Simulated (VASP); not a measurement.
CsH: single point with PBE

The system is CsH.

```
Cs H
1.0
     5.33942    0.00000    0.00000
    -2.66971    4.62407    0.00000
     0.00000    0.00000    6.35160
Cs H
2 2
Direct
  0.36181 0.68147 0.93729
  0.63841 0.31861 0.43804
  0.21329 0.50847 0.42529
  0.75790 0.48029 0.90573
```

```json
{
 "Program": "VASP 6.6.1",
 "Task": "single point",
 "Functional": "PBE",
 "Potentials or basis": "VASP PAW PBE potentials, release 64 (Cs_sv, H)",
 "Cutoff": "520 eV",
 "k mesh": "6 × 6 × 2",
 "Occupations": "fermi-dirac, width 0.146 eV",
 "Spin": "no spin polarisation",
 "Dipole correction": "no",
 "Further INCAR settings": "ALGO = Normal; EDIFF = 1e-06; NBANDS = 18"
}
```

| Quantity | Value |
| --- | --- |
| Pressure | 0.6 GPa |
| Largest force | 0.429 eV/Å |
| Band gap on the k mesh | 2.64 eV |

Forces on the atoms (eV/Å):
```
Cs  -0.116  0.176 -0.009
Cs  -0.132 -0.225 -0.030
H    0.257  0.343 -0.022
H   -0.009 -0.294  0.061
```

Stress tensor (GPa, compression positive):
```
 2.00 -0.10 -0.04
-0.10 -0.26  0.03
-0.04  0.03  0.02
```

Levels at points of the mesh, in eV from the valence-band top:
```tsv
k point	band 8	band 9	band 10	band 11	band 12	band 13
(0.00, 0.00, 0.00)	-7.98	-1.48	-0.90	3.53	3.70	4.41
(0.50, 0.00, 0.00)	-8.11	-0.43	-0.33	2.74	3.45	3.95
(0.00, 0.50, 0.00)	-8.01	-0.93	-0.80	2.89	3.75	4.45
(0.50, 0.50, 0.00)	-8.14	-0.47	-0.27	2.68	3.74	4.28
(0.00, 0.00, 0.50)	-8.10	-0.88	-0.85	3.30	3.40	4.12
(0.50, 0.00, 0.50)	-8.08	-0.07	0.00	2.64	2.65	4.70
(0.00, 0.50, 0.50)	-8.06	-0.65	-0.63	3.16	3.19	4.48
(0.50, 0.50, 0.50)	-8.03	-0.08	-0.04	2.64	2.67	4.51
```

Run time: 2.6 min on 1 thread of Intel Xeon 8259CL (shared host), peak memory 0.3 GiB.

Caveat: the k points lie up to 0.49 Å⁻¹ apart; the atoms stand as in a frame of molecular dynamics; spin-orbit coupling is left out, which moves the levels of the heavy elements. A k mesh can miss the band edges.
